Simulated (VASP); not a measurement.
# Si3S (Fm-3m) in VASP: relaxation of cell and atoms with r2SCAN

Aim: the relaxation of cell and atoms of Si3S with r2SCAN.

Everything below comes from runs of VASP 6.6.1. Logs are shortened: lines on timing, memory, paths and dates and some standing lists are left out, and cuts for length are marked.

## Step 1: The cell of the first run

It takes space group Fm-3m (No. 225, cubic). Conventional cell: a = 6.193 Å, b = 6.193 Å, c = 6.193 Å, α = 90.00°, β = 90.00°, γ = 90.00°. Within 3.5 Å of Si (site symmetry m-3m) lie 8 Si at 2.68 Å and 6 S at 3.10 Å. Si (site symmetry -43m) has 10 Si at 2.68 to 3.10 Å and 4 S at 2.68 Å within 3.5 Å. S (site symmetry m-3m) has 14 Si at 2.68 to 3.10 Å within 3.5 Å.

## Step 2: Relaxation of cell and atoms, r2SCAN

POSCAR reads:

```
Si3S
1.0
    0.0000000000      3.0964273323      3.0964273323
    3.0964273323      0.0000000000      3.0964273323
    3.0964273323      3.0964273323      0.0000000000
Si S
3 1
Direct
    0.5000000000      0.5000000000      0.5000000000
    0.2500000000      0.2500000000      0.2500000000
    0.7500000000      0.7500000000      0.7500000000
    0.0000000000      0.0000000000      0.0000000000
```

INCAR.step1 reads:

```
SYSTEM = Si3S
PREC     = Accurate       ! precision mode
ENCUT    = 600            ! plane-wave cutoff, eV
ISMEAR   = 0              ! smearing method
SIGMA    = 0.1            ! smearing width, eV
LREAL    = .False.        ! projectors in reciprocal space
LASPH    = .True.         ! aspherical terms in the spheres
NELM     = 100            ! most SCF steps
GGA      = PE             ! functional
ALGO     = Normal         ! electronic algorithm
EDIFF    = 1E-4           ! SCF threshold, eV
LWAVE    = .True.         ! write WAVECAR
LCHARG   = .False.        ! write CHGCAR
```

INCAR.step2 reads:

```
SYSTEM = Si3S
PREC     = Accurate       ! precision mode
ENCUT    = 600            ! plane-wave cutoff, eV
EDIFF    = 1E-6           ! SCF threshold, eV
ISMEAR   = 0              ! smearing method
SIGMA    = 0.1            ! smearing width, eV
LREAL    = .False.        ! projectors in reciprocal space
LASPH    = .True.         ! aspherical terms in the spheres
NELM     = 100            ! most SCF steps
ALGO     = Normal         ! electronic algorithm
ISIF     = 3              ! what is computed and relaxed
LWAVE    = .False.        ! write WAVECAR
LCHARG   = .False.        ! write CHGCAR
METAGGA  = R2SCAN         ! meta-GGA
LMIXTAU  = .True.       
IBRION   = 2              ! ionic algorithm
NSW      = 100            ! ionic steps
EDIFFG   = -0.01          ! ionic threshold
ISTART   = 1
```

KPOINTS reads:

```
Automatic mesh
0
Gamma
  12 12 12
  0 0 0
```

Potentials or basis: VASP PAW PBE potentials, release 64 (Si, S).

Started as:

```console
$ cat potpaw_PBE.64/Si/POTCAR potpaw_PBE.64/S/POTCAR > POTCAR
$ cp INCAR.step1 INCAR
$ mpirun -np 1 vasp_std > vasp.out
$ cp INCAR.step2 INCAR
$ mpirun -np 1 vasp_std > vasp.out
```

OUTCAR:

```text
SYSTEM = Si3S
   PREC = Accurate
   ENCUT = 600
   EDIFF = 1E-6
   ISMEAR = 0
   LREAL = .False.
   LASPH = .True.
   NELM = 100
   ISIF = 3
   METAGGA = R2SCAN
   IBRION = 2
   NSW = 100
   EDIFFG = -0.01
   ISTART = 1

 ion  position               nearest neighbor table
   1  0.500  0.500  0.500-   2 2.68   2 2.68   2 2.68   2 2.68   3 2.68   3 2.68   3 2.68   3 2.68

   2  0.250  0.250  0.250-   4 2.68   4 2.68   4 2.68   1 2.68   4 2.68   1 2.68   1 2.68   1 2.68
                             3 3.10   3 3.10   3 3.10   3 3.10   3 3.10   3 3.10
   3  0.750  0.750  0.750-   1 2.68   1 2.68   1 2.68   1 2.68   4 2.68   4 2.68   4 2.68   4 2.68
                             2 3.10   2 3.10   2 3.10   2 3.10   2 3.10   2 3.10
   4  0.000  0.000  0.000-   3 2.68   3 2.68   3 2.68   2 2.68   3 2.68   2 2.68   2 2.68   2 2.68

  LATTYP: Found a face centered cubic cell.
 ALAT       =     6.1928546646

  Lattice vectors:

 A1 = (   0.0000000000,   3.0964273323,   3.0964273323)
 A2 = (   3.0964273323,   0.0000000000,   3.0964273323)
 A3 = (   3.0964273323,   3.0964273323,   0.0000000000)

Analysis of symmetry for initial positions (statically):
=====================================================================
 Subroutine PRICEL returns:
 Original cell was already a primitive cell.

 Routine SETGRP: Setting up the symmetry group for a
 face centered cubic supercell.

 Subroutine GETGRP returns: Found 48 space group operations
 (whereof 48 operations were pure point group operations)
 out of a pool of 48 trial point group operations.

The static configuration has the point symmetry O_h .

Analysis of symmetry for dynamics (positions and initial velocities):
=====================================================================
 Subroutine PRICEL returns:
 Original cell was already a primitive cell.

 Routine SETGRP: Setting up the symmetry group for a
 face centered cubic supercell.

 Subroutine GETGRP returns: Found 48 space group operations
 (whereof 48 operations were pure point group operations)
 out of a pool of 48 trial point group operations.

The dynamic configuration has the point symmetry O_h .

 Subroutine INISYM returns: Found 48 space group operations
 (whereof 48 operations are pure point group operations),
 and found     1 'primitive' translations

----------------------------------------------------------------------------------------

                                     Primitive cell

  volume of cell :      59.3762

  direct lattice vectors                    reciprocal lattice vectors
     0.000000000  3.096427332  3.096427332    -0.161476420  0.161476420  0.161476420
     3.096427332  0.000000000  3.096427332     0.161476420 -0.161476420  0.161476420
     3.096427332  3.096427332  0.000000000     0.161476420  0.161476420 -0.161476420

  length of vectors
     4.379009528  4.379009528  4.379009528     0.279685363  0.279685363  0.279685363

  position of ions in fractional coordinates (direct lattice)
     0.500000000  0.500000000  0.500000000
     0.250000000  0.250000000  0.250000000
     0.750000000  0.750000000  0.750000000
     0.000000000  0.000000000  0.000000000

  ion indices of the primitive-cell ions
   primitive index   ion index
                 1           1
                 2           2
                 3           3
                 4           4

----------------------------------------------------------------------------------------

 KPOINTS: Automatic mesh

Automatic generation of k-mesh.
 Grid dimensions read from file:
 generate k-points for:   12   12   12

 Generating k-lattice:

  Cartesian coordinates                     Fractional coordinates (reciprocal lattice)
    -0.013456368  0.013456368  0.013456368     0.083333333  0.000000000  0.000000000
[... 57 lines left out ...]
   ENCUT  =  600.0 eV  44.10 Ry    6.64 a.u.   8.75  8.75  8.75*2*pi/ulx,y,z
   NELM   =    100;   NELMIN=  2; NELMDL=  0     # of ELM steps
   EDIFF  = 0.1E-05   stopping-criterion for ELM
   LREAL  =      F    real-space projection
   EDIFFG = -.1E-01   stopping-criterion for IOM
   NSW    =    100    number of steps for IOM
   IBRION =      2    ionic relax: 0-MD 1-quasi-New 2-CG
   NFREE  =      1    steps in history (QN), initial steepest desc. (CG)
   ISIF   =      3    stress and relaxation
   ISYM   =      2    0-nonsym 1-usesym 2-fastsym
   POTIM  = 0.5000    time-step for ionic-motion
   TEBEG  =    0.0;   TEEND  =   0.0 temperature during run
   PSTRESS=    0.0 pullay stress
   NELECT =      18.0000    total number of electrons
   NUPDOWN=      -1.0000    fix difference up-down
   EMIN   =  10.00;   EMAX   =-10.00  energy-range for DOS
   EFERMI =   0.00;   METHOD = LEGACY
   ISMEAR =     0;   SIGMA  =   0.10  broadening in eV -4-tet -1-fermi 0-gaus
   EFERMI_NEDOS =   21; number of points for ismear=-14 and -15
   IALGO  =     38    algorithm
   IMIX   =      4    mixing-type and parameters
     AMIX     =   0.40;   BMIX     =  1.00
     AMIX_MAG =   1.60;   BMIX_MAG =  1.00
  volume/ion in A,a.u.               =      14.84       100.17
  Fermi-wavevector in a.u.,A,eV,Ry     =   1.099752  2.078230 16.455628  1.209455
  Thomas-Fermi vector in A             =   2.236152
   LORBIT       =      0    0 simple, 1 ext, 2 COOP (PROOUT), +10 PAW based schemes
   METAGGA = R2SCAN    functional components
   LHFCALC =     F    Hartree Fock is set to
   AEXX    =    0.0000 exact exchange contribution
   IVDW    =     0    specifies the selected vdW correction
   LEPSILON=     F    determine dielectric tensor
   LRPA    =     F    only Hartree local field effects (RPA)
 conjugate gradient relaxation of ions
 non-spin polarized calculation
 Gauss-broadening in eV      SIGMA  =   0.10
  energy-cutoff  :      600.00
  volume of cell :       59.38
 maximum number of plane-waves:      2006
   NGX = 17   NGY = 17   NGZ = 17

--------------------------------------- Ionic step        1  -------------------------------------------

 number of electron      18.0000000 magnetization

 Free energy of the ion-electron system (eV)
  ---------------------------------------------------
  ext. energy  EPLUGINS =         0.00000000
  ---------------------------------------------------
  free energy    TOTEN  =       -31.13217636 eV

  energy without entropy =      -31.11844166  energy(sigma->0) =      -31.12530901

------------------------ aborting loop because EDIFF is reached ----------------------------------------

  FORCE on cell =-STRESS in cart. coord.  units (eV):
  Direction    XX          YY          ZZ          XY          YZ          ZX
  --------------------------------------------------------------------------------------
  -------------------------------------------------------------------------------------
  Total        0.2687719      0.2687719      0.2687719      0.0000000      0.0000000      0.0000000
  in kB        7.2524007      7.2524007      7.2524007      0.0000000      0.0000000      0.0000000
  external PRESSURE =       7.2524007 kB  Pullay stress =       0.0000000 kB

 VOLUME and BASIS-vectors are now :
 -----------------------------------------------------------------------------
  energy-cutoff  :      600.00
  volume of cell :       59.38
      direct lattice vectors                 reciprocal lattice vectors
     0.000000000  3.096427332  3.096427332    -0.161476420  0.161476420  0.161476420
     3.096427332  0.000000000  3.096427332     0.161476420 -0.161476420  0.161476420
     3.096427332  3.096427332  0.000000000     0.161476420  0.161476420 -0.161476420

 POSITION                                       TOTAL-FORCE (eV/Angst)
 -----------------------------------------------------------------------------------
      3.09643      3.09643      3.09643         0.000000      0.000000     -0.000000
      1.54821      1.54821      1.54821        -0.000000      0.000000     -0.000000
      4.64464      4.64464      4.64464         0.000000     -0.000000      0.000000
      0.00000      0.00000      0.00000         0.000000      0.000000     -0.000000
 -----------------------------------------------------------------------------------
    total drift:                               -0.000000      0.000000      0.000000

  FREE ENERGIE OF THE ION-ELECTRON SYSTEM (eV)
  ---------------------------------------------------
  free  energy   TOTEN  =       -31.1321763639 eV

  energy  without entropy=      -31.1184416605  energy(sigma->0) =      -31.12530901

--------------------------------------- Ionic step        2  -------------------------------------------

 number of electron      18.0000000 magnetization

 Free energy of the ion-electron system (eV)
  ---------------------------------------------------
  ext. energy  EPLUGINS =         0.00000000
  ---------------------------------------------------
  free energy    TOTEN  =       -31.13349038 eV

  energy without entropy =      -31.12006029  energy(sigma->0) =      -31.12677534

 E-fermi :   9.2531     XC(G=0): -11.8495

 val. band max:        9.2355787848   @ k =   0.4167   0.2500   0.0000
 cond. band min:       9.2547500465   @ k =  -0.4167   0.3333   0.1667
 fundamental gap:      0.0191712617
 Fermi energy:         9.2530947786

 k-point     1 :       0.0000    0.0000    0.0000
  band No.  band energies     occupation
      1      -7.1736      2.00000
      2       0.4896      2.00000
      3       4.5802      2.00000
      4       4.5802      2.00000
      5       4.5802      2.00000
      6       5.7612      2.00000
      7       6.6193      2.00000
      8       6.6193      2.00000
      9       6.6193      2.00000
     10       8.2771      2.00000
     11       8.2771      2.00000
     12       8.2771      2.00000
     13       9.4259      0.01451
[... 354 lines left out ...]
  band No.  band energies     occupation
      1      -5.6262      2.00000
      2      -2.2187      2.00000
      3       0.6637      2.00000
      4       3.0267      2.00000
      5       3.2721      2.00000
      6       5.3011      2.00000
      7       6.6992      2.00000
      8       8.0659      2.00000
      9       8.7810      2.00000
     10       9.3280      0.28923
     11      10.4410      0.00000
     12      13.0548      0.00000
     13      14.2524      0.00000

 [... further k-points ...]

------------------------ aborting loop because EDIFF is reached ----------------------------------------

  FORCE on cell =-STRESS in cart. coord.  units (eV):
  Direction    XX          YY          ZZ          XY          YZ          ZX
  --------------------------------------------------------------------------------------
  -------------------------------------------------------------------------------------
  Total        0.0040687      0.0040687      0.0040687      0.0000000      0.0000000      0.0000000
  in kB        0.1087282      0.1087282      0.1087282      0.0000000      0.0000000      0.0000000
  external PRESSURE =       0.1087282 kB  Pullay stress =       0.0000000 kB

 VOLUME and BASIS-vectors are now :
 -----------------------------------------------------------------------------
  energy-cutoff  :      600.00
  volume of cell :       59.96
      direct lattice vectors                 reciprocal lattice vectors
     0.000000000  3.106464611  3.106464611    -0.160954674  0.160954674  0.160954674
     3.106464611  0.000000000  3.106464611     0.160954674 -0.160954674  0.160954674
     3.106464611  3.106464611  0.000000000     0.160954674  0.160954674 -0.160954674

 POSITION                                       TOTAL-FORCE (eV/Angst)
 -----------------------------------------------------------------------------------
      3.10646      3.10646      3.10646        -0.000000     -0.000000     -0.000000
      1.55323      1.55323      1.55323         0.000000      0.000000      0.000000
      4.65970      4.65970      4.65970        -0.000000      0.000000     -0.000000
      3.10646      3.10646      6.21293        -0.000000     -0.000000     -0.000000
 -----------------------------------------------------------------------------------
    total drift:                                0.000000      0.000000      0.000000

  FREE ENERGIE OF THE ION-ELECTRON SYSTEM (eV)
  ---------------------------------------------------
  free  energy   TOTEN  =       -31.1334903809 eV

  energy  without entropy=      -31.1200602897  energy(sigma->0) =      -31.12677534

 reached required accuracy - stopping structural energy minimisation
```

Run time: 8.1 min. Hardware: 1 thread of AMD EPYC 7R43 (Zen 3), shared host; peak memory 0.21 GiB.

What came out:

```
Free energy                            : -31.1335 eV
Relaxed volume                         : 14.99 Å³/atom
Relaxed cell                           : a = 4.393 Å, b = 4.393 Å, c = 4.393 Å, α = 60.00°, β = 60.00°, γ = 60.00°
Space group after relaxing (to 0.05 Å) : Fm-3m (No. 225)
Energy gained by relaxing              : 0.3 meV/atom
Ionic steps                            : 2
Pressure after relaxing                : 0.0 GPa
Band gap on the k mesh                 : zero (band 9 reaches 10.48 eV, above the bottom of band 10 at 7.61 eV)
```

Step by step:
```csv
step,energy change (eV),largest force (eV/Å),pressure (GPa),volume (Å³)
1,0.0000,0.0000,0.73,59.38
2,-0.0013,0.0000,0.01,59.96
```

Final structure:
```cif
data_structure
_symmetry_space_group_name_H-M 'P 1'
_symmetry_Int_Tables_number 1
_cell_length_a 4.3932
_cell_length_b 4.3932
_cell_length_c 4.3932
_cell_angle_alpha 60.000
_cell_angle_beta 60.000
_cell_angle_gamma 60.000
_cell_volume 59.96
loop_
_atom_site_label
_atom_site_type_symbol
_atom_site_fract_x
_atom_site_fract_y
_atom_site_fract_z
_atom_site_occupancy
Si1 Si 0.50000 0.50000 0.50000 1
Si2 Si 0.25000 0.25000 0.25000 1
Si3 Si 0.75000 0.75000 0.75000 1
S1 S 0.00000 0.00000 0.00000 1
```

Levels at points of the mesh, in eV from the Fermi level:
| k point | band 6 | band 7 | band 8 | band 9 | band 10 | band 11 | band 12 | band 13 |
| --- | --- | --- | --- | --- | --- | --- | --- | --- |
| (0.00, 0.00, 0.00) | -3.49 | -2.63 | -2.63 | -2.63 | -0.98 | -0.98 | -0.98 | 0.17 |
| (0.50, 0.00, 0.00) | -4.36 | -3.61 | -3.61 | 0.08 | 1.80 | 2.31 | 2.31 | 3.93 |
| (0.50, 0.50, 0.00) | -6.92 | 0.60 | 0.60 | 0.81 | 2.92 | 3.26 | 3.26 | 5.70 |

Caveat: the PAW data sets were made with another functional, which shifts forces and pressure a little.
